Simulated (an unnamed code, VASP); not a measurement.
**EuS: VASP beside the unnamed code**

```xyz
2
Lattice="0.0000 2.9785 2.9785 2.9785 0.0000 2.9785 2.9785 2.9785 0.0000" Properties=species:S:1:pos:R:3 pbc="T T T"
Eu    0.0000    0.0000    0.0000
S     2.9785    2.9785    2.9785
```

Alike in both runs: task single point; functional PBE; k mesh 10 × 10 × 10; occupations fermi-dirac, width 0.1 eV; collinear spin; Hubbard terms Eu f U = 4.5 eV.

```csv
,VASP,unnamed code
version,VASP 6.6.1,unnamed code
potentials or method,"VASP PAW PBE potentials, release 64 (Eu, S), cutoff 600 eV","plane waves, PAW"
valence electrons in the cell,23,23
```

The unnamed code gave:

- gap on the k mesh at the Fermi level (eV): none
- net moment per atom (μB): 3.50
- size of the moment on the site where the two differ most (μB): 6.85

Which values does VASP return?

gap on the k mesh at the Fermi level (eV): none; net moment per atom (μB): 3.50; size of the moment on the site where the two differ most (μB): 6.70.

Site moments also hang on the region over which each program counts them. The programs project onto different local orbitals, so the same U acts differently, and such runs can settle in different states. A gap of «none» marks a metal or a gap that the smearing closes. The unnamed code's warnings: stability check not made.

Spin-orbit coupling is off throughout.
